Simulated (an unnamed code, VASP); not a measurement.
**One calculation of SrCl2, two programs**

```
Sr Cl
1.0
     0.00000    3.42140    3.49765
     3.49765    0.00000    3.49765
     3.49765    3.42140    0.00000
Sr Cl
1 2
Cartesian
  0.0000 0.0000 0.0000
  1.7488 1.7107 1.7488
  5.2465 5.1321 5.2465
```

Change from the starting cell: uniaxial_y strain -2.2%.

Alike in both runs: task single point; functional r2SCAN; k mesh 6 × 6 × 6; no spin polarisation.

|  | VASP | unnamed code |
| --- | --- | --- |
| version | VASP 6.6.1 | unnamed code |
| potentials or method | VASP PAW PBE potentials, release 64 (Sr_sv, Cl) | plane waves, PAW |
| plane-wave cutoff (eV) | 520 | 500 |
| occupations | gaussian, width 0.01 eV | fixed |
| valence electrons in the cell | 24 | 24 |

VASP gave:

```
gap on the k mesh at the Fermi level (eV)                     : 5.88
pressure (GPa)                                                : 0.9
traceless stress, the component that is largest in VASP (GPa) : 0.83
```

**Question.** Estimate the unnamed code's values.

**Answer.** gap on the k mesh at the Fermi level (eV): 5.88; pressure (GPa): 0.9; traceless stress, the component that is largest in VASP (GPa): 0.84.

VASP's potentials were made for PBE, not for r2SCAN.

How long it took:

|  | VASP | unnamed code |
| --- | --- | --- |
| wall time | not given | 2.8 s |
| run on | 1 core | 4 threads |
| processor | AMD EPYC 7R13 | Arm Neoverse V1 |
| launch command | `mpirun -np 1 vasp_std > vasp.out` | `dft run input.yaml --threads 4 --pin off --max-ram 4608MiB --backend cpu --events-out ev --progress --plain --runs-dir out` |

Each time is that of a single run on a shared host, so it is rough. A time includes anything else that the run computed. The unnamed code was a development build. These times show the scale of the cost.
